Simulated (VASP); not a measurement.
GaAs: single point with PBE+D3(BJ)

GaAs, a slab with vacuum:

```
Ga As
1.0
     4.02370    0.00000    0.00000
    -2.01185    3.48463    0.00000
     0.00000    0.00000   18.67499
Ga As
1 1
Cartesian
  0.0000 2.3231 5.0875
  2.0119 1.1615 4.5000
```

```yaml
Program: VASP 6.6.1
Task: single point
Functional: PBE
Dispersion: D3(BJ)
Potentials_or_basis: VASP PAW PBE potentials, release 64 (Ga_d, As)
Cutoff: 400 eV
k_mesh: 9 × 9 × 1
Occupations: gaussian, width 0.05 eV
Spin: no spin polarisation
```

- Largest force: 0.014 eV/Å
- Band gap on the k mesh: 1.22 eV (least direct gap 1.31 eV)
- Dispersion energy per atom: -0.133 eV

Forces in eV/Å, atoms in the order of the input:
```
Ga   0.000  0.000  0.014
As   0.000  0.000 -0.014
```

Levels at points of the mesh, in eV from the valence-band top:
```csv
k point,band 7,band 8,band 9,band 10,band 11,band 12
"(0.00, 0.00, 0.00)",-2.50,-0.09,-0.09,1.22,3.39,5.00
```

It took 45 s on 1 thread of Intel(R) Xeon(R) Processor (Emerald Rapids), on a shared host, peak memory 0.31 GiB.
